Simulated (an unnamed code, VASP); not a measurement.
**Ni in VASP and in the unnamed code**

```
Ni
1.0
     1.51084    0.87228    2.80166
    -1.51084    0.87228    2.80166
     0.00000   -1.74456    2.80166
Ni
2
Direct
  0.22754 0.22754 0.22754
  0.77246 0.77246 0.77246
```

Alike in both runs: task single point; functional PBEsol; k mesh 9 × 9 × 9; occupations gaussian, width 0.1 eV; collinear spin.

|  | VASP | unnamed code |
| --- | --- | --- |
| version | VASP 6.6.1 | unnamed code |
| potentials or method | VASP PAW PBE potentials, release 64 (Ni) | scalar-relativistic, plane waves, PAW |
| plane-wave cutoff (eV) | 600 | 420 |
| valence electrons in the cell | 20 | 36 |

The unnamed code gave:

* gap on the k mesh at the Fermi level (eV): none
* pressure (GPa): 32.0
* traceless stress, the component that is largest in VASP (GPa): -10.50
* rms of the force components (eV/Å): 2.642
* net moment per atom (μB): 0.00
* size of the moment on the site where the two differ most (μB): 0.00

Problem. Which values does VASP return?

Solution. gap on the k mesh at the Fermi level (eV): none; pressure (GPa): 31.0; traceless stress, the component that is largest in VASP (GPa): -10.30; rms of the force components (eV/Å): 2.596; net moment per atom (μB): 0.12; size of the moment on the site where the two differ most (μB): 0.12.

The net moments are unlike, so the other rows may belong to different states. VASP's potentials were made for PBE, not for PBEsol. Site moments also hang on the region over which each program counts them. Atom by atom the forces differ by 0.046 eV/Å (rms over components). A gap of «none» marks a metal or a gap that the smearing closes. Both programs put the cell under a high pressure, so it lies far from rest at this level. VASP's potentials hold 20 valence electrons a cell and the unnamed code's 36, so a difference there can come from the potentials and not from the codes. The unnamed code's warnings: negative dielectric reading, seeded moment not kept.
